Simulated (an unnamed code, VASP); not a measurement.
# One calculation of Sr2SO, two programs

POSCAR

```
Sr2SO
1.0
    4.0432370000      0.0000000000      0.0000000000
    0.0000000000      4.0432370000      0.0000000000
    0.0000000000      0.0000000000      5.7180000000
Sr S O
2 1 1
Direct
    0.5000000000      0.5000000000      0.5000000000
    0.0000000000      0.0000000000      0.0000000000
    0.0000000000      0.0000000000      0.5000000000
    0.5000000000      0.5000000000      0.0000000000
```

INCAR.step1

```
  PREC = Accurate
  ENCUT = 520
  EDIFF = 1E-5
  ISMEAR = -1
  SIGMA = 0.05
  LREAL = F
  LASPH = T
  NELM = 100
  ALGO = Normal
  ISIF = 2
  LWAVE = T
  LCHARG = F
  GGA = PE
  NBANDS = 24
```

The input INCAR.step2:

```
  PREC = Accurate
  ENCUT = 520
  EDIFF = 1E-6
  ISMEAR = -1
  SIGMA = 0.05
  LREAL = F
  LASPH = T
  NELM = 100
  ALGO = Normal
  ISIF = 2
  LWAVE = F
  LCHARG = F
  METAGGA = R2SCAN
  LHFCALC = T
  AEXX = 0.25
  LMIXTAU = T
  PRECFOCK = Normal
  ISTART = 1
  NBANDS = 24
```

KPOINTS

```
regular mesh
0
Gamma
  4 4 3
```

input.yaml

```yaml
crystal:
  lattice:
    - [4.043237, 0.0, 0.0]
    - [0.0, 4.043237, 0.0]
    - [0.0, 0.0, 5.718]
  atoms:
    - { symbol: Sr, position: [0.5, 0.5, 0.5] }
    - { symbol: Sr, position: [0.0, 0.0, 0.0] }
    - { symbol: S, position: [0.0, 0.0, 0.5] }
    - { symbol: O, position: [0.5, 0.5, 0.0] }
hamiltonian:
  xc: r2scan0
  pseudopotentials: { kind: paw }
kpoints:
  mp_grid: { grid: [4, 4, 3] }
scf:
  occupations: { method: fermi_dirac, width: 0.05 }
  n_extra_bands: 10
output:
  forces: true
  stress: true
  eigenvalues: true
  dos: { projected: true, de: 0.05 }
  write_density: true
  write_potential: true
  elf: true
  volumetric_format: npy
```

Alike in both runs: functional r2SCAN0; k mesh 4 × 4 × 3; occupations fermi-dirac, width 0.05 eV; no spin polarisation.

|  | VASP | unnamed code |
| --- | --- | --- |
| version | VASP 6.6.1 | unnamed code |
| potentials or method | VASP PAW PBE potentials, release 64 (Sr_sv, S, O) | unnamed-code PAW |
| plane-wave cutoff (eV) | 520 | 500 |
| valence electrons in the cell | 32 | 32 |
| task | single point | projected density of states |

```tsv
	VASP	unnamed code	unnamed code less VASP
gap on the k mesh at the Fermi level (eV)	4.44	4.45	+0.010
least direct gap on the mesh (eV)	4.44	4.45	+0.010
pressure (GPa)	-1.4	-1.5	-0.12
traceless stress, the component that is largest in VASP (GPa)	0.09	0.09	-0.003
```

VASP's potentials were made for PBE, not for r2SCAN0. With one functional, cell and mesh, what is left measures potentials, basis and numerics.

Noted on the unnamed code's run: odd divisions of the mesh miss points on the zone boundary, where band edges often lie, so the gap on the mesh can be too wide.

Run times:

- unnamed code: 35 s of wall time on 2 threads of an Arm Neoverse V1, started by `dft run input.yaml --threads 2 --pin off --max-ram 5632MiB --backend cpu --events-out ev --progress --plain --runs-dir out`.

Each time is that of a single run on a host shared with other jobs, which can slow it. A time includes anything else that the run computed. The unnamed code was a development build. These times show the scale of the cost.
